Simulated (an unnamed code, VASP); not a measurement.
## One calculation of SrTe, two programs

```
Sr Te
1.0
     4.08792    0.00000    0.00000
     0.00000    4.08792    0.00000
     0.00000    0.00000    4.08792
Sr Te
1 1
Direct
  0.00000 0.00000 0.00000
  0.50000 0.50000 0.50000
```

Alike in both runs: task single point; functional LDA; k mesh 4 × 4 × 4; occupations gaussian, width 0.1 eV; no spin polarisation.

```csv
,VASP,unnamed code
version,VASP 6.6.1,unnamed code
potentials or method,"VASP PAW LDA potentials, release 64 (Sr_sv, Te), cutoff 500 eV","scalar-relativistic, plane waves, PAW"
valence electrons in the cell,16,26
```

```csv
,VASP,unnamed code,unnamed code less VASP
gap on the k mesh at the Fermi level (eV),0.30,0.32,+0.019
least direct gap on the mesh (eV),0.30,0.32,+0.019
pressure (GPa),-2.8,-3.0,-0.18
```

LDA's correlation is that of Perdew and Zunger in VASP and of Perdew and Wang (1992) in the unnamed code. VASP's potentials hold 16 valence electrons a cell and the unnamed code's 26, so a difference there can come from the potentials and not from the codes.

Neither program's run includes spin-orbit coupling.
